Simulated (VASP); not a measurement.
## MgZr2O3: single point with PBE

MgZr2O3:

```
Mg Zr O
1.0
     4.23226    0.00000    0.00000
    -2.11613    3.66524    0.00000
     0.00000    0.00000    5.66869
Mg Zr O
1 2 3
Direct
  0.33333 0.66667 0.50000
  0.66667 0.33333 0.00000
  0.33333 0.66667 0.00000
  0.00000 0.00000 0.50000
  0.00000 0.00000 0.00000
  0.66667 0.33333 0.50000
```

The cell was generated, and may not be a known phase.

```
Program                : VASP 6.6.1
Task                   : single point
Functional             : PBE
Potentials or basis    : VASP PAW PBE potentials, release 64 (Mg, Zr_sv, O)
Cutoff                 : 600 eV
k mesh                 : 3 × 3 × 2
Occupations            : gaussian, width 0.15 eV
Spin                   : no spin polarisation
Dipole correction      : no
Further INCAR settings : ALGO = Normal; EDIFF = 1e-06; NBANDS = 31
```

```json
{
  "Pressure": "0.3 GPa",
  "Band gap on the k mesh": "zero (bands 22 and 23 overlap by 0.29 eV)"
}
```

Stress tensor (GPa, compression positive):
```
 0.62  0.00  0.00
 0.00  0.62  0.00
 0.00  0.00 -0.30
```

Levels at points of the mesh, in eV from the Fermi level:
| k point | band 20 | band 21 | band 22 | band 23 | band 24 | band 25 |
| --- | --- | --- | --- | --- | --- | --- |
| (0.00, 0.00, 0.00) | -0.83 | -0.67 | -0.67 | -0.27 | 0.54 | 2.11 |
| (0.00, 0.00, 0.50) | -0.79 | 0.02 | 0.02 | 0.32 | 1.11 | 1.34 |

It took 21 s on 1 thread of Intel(R) Xeon(R) Processor (Emerald Rapids), on a shared host, peak memory 0.25 GiB.

Caveat: the k points lie up to 0.57 Å⁻¹ apart.
